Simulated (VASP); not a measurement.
Set up this calculation in VASP 6.6.1, as the native input.

* Task: single point
* Functional: PBE
* Potentials or basis: VASP PAW PBE potentials, release 64 (Sn_d, O)
* Cutoff: 520 eV
* k mesh: 6 × 6 × 8
* Occupations: gaussian, width 0.05 eV
* Spin: no spin polarisation
* Dipole correction: no
* Further INCAR settings: ALGO = Normal; EDIFF = 1e-07; NBANDS = 35

The structure of SnO2 lies in POSCAR:

```
SnO2
1.0
    4.6345967963      0.0000000000      0.0000000000
    0.0000000000      4.6345967963      0.0000000000
    0.0000000000      0.0000000000      3.4970302158
Sn O
2 4
Direct
    0.0000000000      0.0000000000      0.0000000000
    0.5000000000      0.5000000000      0.5000000000
    0.3066050863      0.3066050863      0.0000000000
    0.1933949137      0.8066050863      0.5000000000
    0.6933949137      0.6933949137      0.0000000000
    0.8066050863      0.1933949137      0.5000000000
```

This cell differs from its parent crystal: strain -0.040 along x and y, +0.080 along z.

The input as run:

INCAR

```
SYSTEM = SnO2
PREC     = Accurate       ! precision mode
ENCUT    = 520            ! plane-wave cutoff, eV
EDIFF    = 1E-7           ! SCF threshold, eV
ISMEAR   = 0              ! smearing method
SIGMA    = 0.05           ! smearing width, eV
LREAL    = .FALSE.        ! projectors in reciprocal space
LASPH    = .TRUE.         ! aspherical terms in the spheres
NELM     = 100            ! most SCF steps
ALGO     = Normal         ! electronic algorithm
ISIF     = 2              ! what is computed and relaxed
LWAVE    = .FALSE.        ! write WAVECAR
LCHARG   = .FALSE.        ! write CHGCAR
GGA      = PE             ! functional
NBANDS   = 35             ! bands
```

KPOINTS

```
Automatic mesh
0
G
  6 6 8
  0 0 0
```

Potentials or basis: VASP PAW PBE potentials, release 64 (Sn_d, O).

Run with:

```bash
$ cat potpaw_PBE.64/Sn_d/POTCAR potpaw_PBE.64/O/POTCAR > POTCAR
$ mpirun -np 1 vasp_std > vasp.out
```

Results of the run:

```
Pressure               : -0.9 GPa
Largest force          : 0.286 eV/Å
Band gap on the k mesh : 0.45 eV
```

Caveat: the cell differs from its parent crystal (strain -0.040 along x and y, +0.080 along z); the stress differs along the axes, from -14 to 6 GPa; semilocal functionals underestimate gaps, and a narrow one can read as zero; spin-orbit coupling is left out, which moves the levels of the heavy elements.

Run time: 110 s on 1 thread of Intel Xeon 8481C, with other jobs on the host, peak memory 0.25 GiB.
